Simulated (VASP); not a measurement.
# C (I4_1/amd) in VASP: further runs

C is run at these levels: LDA; tasks: single point.

Everything below comes from runs of VASP 6.6.1. Logs are shortened: lines on timing, memory, paths and dates and some standing lists are left out, and cuts for length are marked.

### Step 1. The cell of the first run

It takes space group I4_1/amd (No. 141, tetragonal). The conventional cell has a = 2.557 Å, b = 2.557 Å, c = 3.530 Å, α = 90.00°, β = 90.00°, γ = 90.00°. Within 2.1 Å of C (site symmetry -4m2) lie 4 C at 1.55 Å.

### Step 2. Single point, LDA (volume 5.770 Å^3 an atom, c/a of the conventional cell 0.9762)

INCAR reads:

```
SYSTEM = C
  PREC = Accurate
  ENCUT = 520
  EDIFF = 1E-6
  ISMEAR = 0
  SIGMA = 0.05
  LREAL = .False.
  LASPH = .True.
  NELM = 100
  ALGO = Normal
  ISIF = 2
  LWAVE = .False.
  LCHARG = .False.
  GGA = CA
  NBANDS = 11
```

KPOINTS reads:

```
Automatic mesh
0
Gamma
  12 12 12
  0 0 0
```

POSCAR reads:

```
C
1.0
    0.0000000000      1.8080579113      1.7650261330
    1.8080579113      0.0000000000      1.7650261330
    1.8080579113      1.8080579113      0.0000000000
C
2
Direct
    0.5000000000      0.5000000000      0.5000000000
    0.7500000000      0.7500000000      0.7500000000
```

Potentials or basis: VASP PAW LDA potentials, release 64 (C).

On the command line:

```bash
cat potpaw_LDA.64/C/POTCAR > POTCAR
mpirun -np 1 vasp_std > vasp.out
```

OUTCAR:

```text
SYSTEM = C
   PREC = Accurate
   ENCUT = 520
   EDIFF = 1E-6
   ISMEAR = 0
   LREAL = .False.
   LASPH = .True.
   NELM = 100
   ISIF = 2
   GGA = CA

 ion  position               nearest neighbor table
   1  0.500  0.500  0.500-   2 1.55   2 1.55   2 1.55   2 1.55
   2  0.750  0.750  0.750-   1 1.55   1 1.55   1 1.55   1 1.55

  LATTYP: Found a body centered tetragonal cell.
 ALAT       =     2.5569800197
 C/A-ratio  =     1.3805552796

  Lattice vectors:

 A1 = (   0.0000000000,  -1.8080579113,  -1.7650261330)
 A2 = (   0.0000000000,   1.8080579113,  -1.7650261330)
 A3 = (   1.8080579113,   0.0000000000,   1.7650261330)

Analysis of symmetry for initial positions (statically):
=====================================================================
 Subroutine PRICEL returns:
 Original cell was already a primitive cell.

 Routine SETGRP: Setting up the symmetry group for a
 body centered tetragonal supercell.

 Subroutine GETGRP returns: Found 16 space group operations
 (whereof  8 operations were pure point group operations)
 out of a pool of 16 trial point group operations.

The static configuration has the point symmetry D_2d.
 The point group associated with its full space group is D_4h.

Analysis of symmetry for dynamics (positions and initial velocities):
=====================================================================
 Subroutine PRICEL returns:
 Original cell was already a primitive cell.

 Routine SETGRP: Setting up the symmetry group for a
 body centered tetragonal supercell.

 Subroutine GETGRP returns: Found 16 space group operations
 (whereof  8 operations were pure point group operations)
 out of a pool of 16 trial point group operations.

The dynamic configuration has the point symmetry D_2d.
 The point group associated with its full space group is D_4h.

 Subroutine INISYM returns: Found 16 space group operations
 (whereof  8 operations are pure point group operations),
 and found     1 'primitive' translations

----------------------------------------------------------------------------------------

                                     Primitive cell

  volume of cell :      11.5400

  direct lattice vectors                    reciprocal lattice vectors
     0.000000000  1.808057911  1.765026133    -0.276539815  0.276539815  0.283281925
     1.808057911  0.000000000  1.765026133     0.276539815 -0.276539815  0.283281925
     1.808057911  1.808057911  0.000000000     0.276539815  0.276539815 -0.283281925

  length of vectors
     2.526735178  2.526735178  2.556980020     0.482904946  0.482904946  0.482904946

  position of ions in fractional coordinates (direct lattice)
     0.500000000  0.500000000  0.500000000
     0.750000000  0.750000000  0.750000000

  ion indices of the primitive-cell ions
   primitive index   ion index
                 1           1
                 2           2

----------------------------------------------------------------------------------------

 KPOINTS: Automatic mesh

Automatic generation of k-mesh.
 Grid dimensions read from file:
 generate k-points for:   12   12   12

 Generating k-lattice:

  Cartesian coordinates                     Fractional coordinates (reciprocal lattice)
    -0.023044985  0.023044985  0.023606827     0.083333333  0.000000000  0.000000000
     0.023044985 -0.023044985  0.023606827     0.000000000  0.083333333  0.000000000
     0.023044985  0.023044985 -0.023606827    -0.000000000 -0.000000000  0.083333333

  Length of vectors
     0.040242079  0.040242079  0.040242079

  Shift w.r.t. Gamma in fractional coordinates (k-lattice)
     0.000000000  0.000000000  0.000000000

 Subroutine IBZKPT returns following result:
 ===========================================

 Found    163 irreducible k-points:

 Following reciprocal coordinates:
            Coordinates               Weight
  0.000000  0.000000  0.000000      1.000000
  0.083333  0.000000  0.000000      8.000000
  0.166667  0.000000  0.000000      8.000000
  0.250000  0.000000  0.000000      8.000000
  0.333333 -0.000000  0.000000      8.000000
  0.416667 -0.000000  0.000000      8.000000
[... 16 lines left out ...]
  0.500000  0.166667  0.000000      8.000000
 -0.416667  0.166667  0.000000      8.000000
 [... further k-points ...]
   k-points           NKPTS =    163   k-points in BZ     NKDIM =    163   number of bands    NBANDS=     11
   number of dos      NEDOS =    301   number of ions     NIONS =      2
   total plane-waves  NPLWV =   8000
   dimension x,y,z NGX =    20 NGY =   20 NGZ =   20
   dimension x,y,z NGXF=    40 NGYF=   40 NGZF=   40
   ions per type =               2
   NGX,Y,Z   is equivalent  to a cutoff of  13.16, 13.16, 13.00 a.u.
   NGXF,Y,Z  is equivalent  to a cutoff of  26.32, 26.32, 26.01 a.u.
 SYSTEM =  C
   PREC   = accura    normal or accurate (medium, high low for compatibility)
   ISTART =      0    job   : 0-new  1-cont  2-samecut
   ICHARG =      2    charge: 1-file 2-atom 10-const
   ISPIN  =      1    spin polarized calculation?
   LNONCOLLINEAR =      F non collinear calculations
   LSORBIT =      F    spin-orbit coupling
   LASPH  =      T    aspherical Exc in radial PAW
   ENCUT  =  520.0 eV  38.22 Ry    6.18 a.u.   4.70  4.70  4.75*2*pi/ulx,y,z
   NELM   =    100;   NELMIN=  2; NELMDL= -5     # of ELM steps
   EDIFF  = 0.1E-05   stopping-criterion for ELM
   LREAL  =      F    real-space projection
[... 7 lines left out ...]
   TEBEG  =    0.0;   TEEND  =   0.0 temperature during run
   PSTRESS=    0.0 pullay stress
   NELECT =       8.0000    total number of electrons
   NUPDOWN=      -1.0000    fix difference up-down
   EMIN   =  10.00;   EMAX   =-10.00  energy-range for DOS
   EFERMI =   0.00;   METHOD = LEGACY
   ISMEAR =     0;   SIGMA  =   0.05  broadening in eV -4-tet -1-fermi 0-gaus
   EFERMI_NEDOS =   21; number of points for ismear=-14 and -15
   IALGO  =     38    algorithm
   IMIX   =      4    mixing-type and parameters
     AMIX     =   0.40;   BMIX     =  1.00
     AMIX_MAG =   1.60;   BMIX_MAG =  1.00
  volume/ion in A,a.u.               =       5.77        38.94
  Fermi-wavevector in a.u.,A,eV,Ry     =   1.448893  2.738010 28.562575  2.099290
  Thomas-Fermi vector in A             =   2.566682
   LORBIT       =      0    0 simple, 1 ext, 2 COOP (PROOUT), +10 PAW based schemes
   GGA     = CA    functional components
   LHFCALC =     F    Hartree Fock is set to
   AEXX    =    0.0000 exact exchange contribution
   IVDW    =     0    specifies the selected vdW correction
   LEPSILON=     F    determine dielectric tensor
   LRPA    =     F    only Hartree local field effects (RPA)
 non-spin polarized calculation
 Gauss-broadening in eV      SIGMA  =   0.05
  energy-cutoff  :      520.00
  volume of cell :       11.54
 maximum number of plane-waves:       323
   NGX =  9   NGY =  9   NGZ =  9

 number of electron       8.0000000 magnetization

 Free energy of the ion-electron system (eV)
  ---------------------------------------------------
  ext. energy  EPLUGINS =         0.00000000
  ---------------------------------------------------
  free energy    TOTEN  =       -20.20457823 eV

  energy without entropy =      -20.20457823  energy(sigma->0) =      -20.20457823

 E-fermi :   9.9384     XC(G=0): -13.4174

 val. band max:        9.7077230446   @ k =   0.0000   0.0000   0.0000
 cond. band min:      13.1924020997   @ k =   0.3333   0.3333   0.0000
 fundamental gap:      3.4846790551
 Fermi energy:         9.9383512839

 k-point     1 :       0.0000    0.0000    0.0000
  band No.  band energies     occupation
      1     -11.6162      2.00000
      2       9.3588      2.00000
      3       9.3588      2.00000
      4       9.7077      2.00000
      5      14.7813      0.00000
      6      15.0716      0.00000
      7      15.0716      0.00000
      8      22.6337      0.00000
      9      28.2620      0.00000
     10      35.2922      0.00000
     11      36.2060      0.00000

 k-point     2 :       0.0833    0.0000    0.0000
  band No.  band energies     occupation
      1     -11.4261      2.00000
      2       8.2617      2.00000
      3       9.0376      2.00000
      4       9.3009      2.00000
      5      15.2305      0.00000
      6      15.4765      0.00000
      7      15.7363      0.00000
      8      22.7792      0.00000
      9      28.5700      0.00000
     10      33.2239      0.00000
     11      33.9424      0.00000

 k-point     3 :       0.1667    0.0000    0.0000
  band No.  band energies     occupation
      1     -10.8584      2.00000
      2       5.8026      2.00000
      3       8.3337      2.00000
      4       8.6171      2.00000
      5      16.1251      0.00000
      6      16.3480      0.00000
      7      16.8341      0.00000
      8      23.1970      0.00000
      9      29.2111      0.00000
     10      31.7500      0.00000
     11      32.3166      0.00000

 k-point     4 :       0.2500    0.0000    0.0000
  band No.  band energies     occupation
      1      -9.9209      2.00000
      2       3.0230      2.00000
      3       7.6013      2.00000
      4       7.9300      2.00000
      5      16.9337      0.00000
      6      17.1356      0.00000
      7      17.6712      0.00000
      8      23.7852      0.00000
      9      29.6174      0.00000
     10      31.4585      0.00000
     11      31.8314      0.00000
[... 239 lines left out ...]
 k-point    22 :       0.4167    0.1667    0.0000
  band No.  band energies     occupation
      1      -7.4143      2.00000
      2      -0.1847      2.00000
      3       5.2972      2.00000
      4       5.5562      2.00000
      5      15.7431      0.00000
      6      20.1925      0.00000
      7      20.5601      0.00000
      8      21.6298      0.00000
      9      30.1622      0.00000
     10      31.7147      0.00000
     11      36.4703      0.00000

 k-point    23 :       0.5000    0.1667    0.0000
  band No.  band energies     occupation
      1      -5.8405      2.00000
      2      -2.3895      2.00000
      3       4.8556      2.00000
      4       5.3673      2.00000
      5      16.1514      0.00000
      6      19.9256      0.00000
      7      20.7175      0.00000
      8      23.1365      0.00000
      9      29.2043      0.00000
     10      32.8572      0.00000
     11      35.6581      0.00000

 k-point    24 :      -0.4167    0.1667    0.0000
  band No.  band energies     occupation
      1      -5.5160      2.00000
      2      -2.7801      2.00000
      3       4.3612      2.00000
      4       5.7301      2.00000
      5      16.5523      0.00000
      6      19.4731      0.00000
      7      20.7237      0.00000
      8      24.4135      0.00000
      9      28.3401      0.00000
     10      33.3092      0.00000
     11      33.4325      0.00000

 [... further k-points ...]
[... 5 lines left out ...]
  --------------------------------------------------------------------------------------
  -------------------------------------------------------------------------------------
  Total       -1.8565046     -1.8565046     -0.3197678      0.0000000      0.0000000      0.0000000
  in kB     -257.7512651   -257.7512651    -44.3955509      0.0000000      0.0000000      0.0000000
  external PRESSURE =    -186.6326937 kB  Pullay stress =       0.0000000 kB

 VOLUME and BASIS-vectors are now :
 -----------------------------------------------------------------------------
  energy-cutoff  :      520.00
  volume of cell :       11.54
      direct lattice vectors                 reciprocal lattice vectors
     0.000000000  1.808057911  1.765026133    -0.276539815  0.276539815  0.283281925
     1.808057911  0.000000000  1.765026133     0.276539815 -0.276539815  0.283281925
     1.808057911  1.808057911  0.000000000     0.276539815  0.276539815 -0.283281925

 POSITION                                       TOTAL-FORCE (eV/Angst)
 -----------------------------------------------------------------------------------
      1.80806      1.80806      1.76503         0.000000      0.000000     -0.000000
      2.71209      2.71209      2.64754        -0.000000     -0.000000      0.000000
 -----------------------------------------------------------------------------------
    total drift:                                0.000000     -0.000000      0.000000

  FREE ENERGIE OF THE ION-ELECTRON SYSTEM (eV)
  ---------------------------------------------------
  free  energy   TOTEN  =       -20.2045782260 eV

  energy  without entropy=      -20.2045782260  energy(sigma->0) =      -20.20457823
```

Run time: 10 s. Hardware: 1 thread of Intel Xeon 6975P-C, shared host; peak memory 0.12 GiB.

Results:

```yaml
Free_energy: -20.2046 eV
Pressure: -18.7 GPa
Band_gap_on_the_k_mesh: 3.48 eV, indirect (least direct gap 5.07 eV)
```

Stress tensor (GPa, compression positive):
```
-25.78   0.00   0.00
  0.00 -25.78   0.00
  0.00   0.00  -4.44
```

 A k mesh can miss the band edges.

(Part 1 of 2 ends here.)
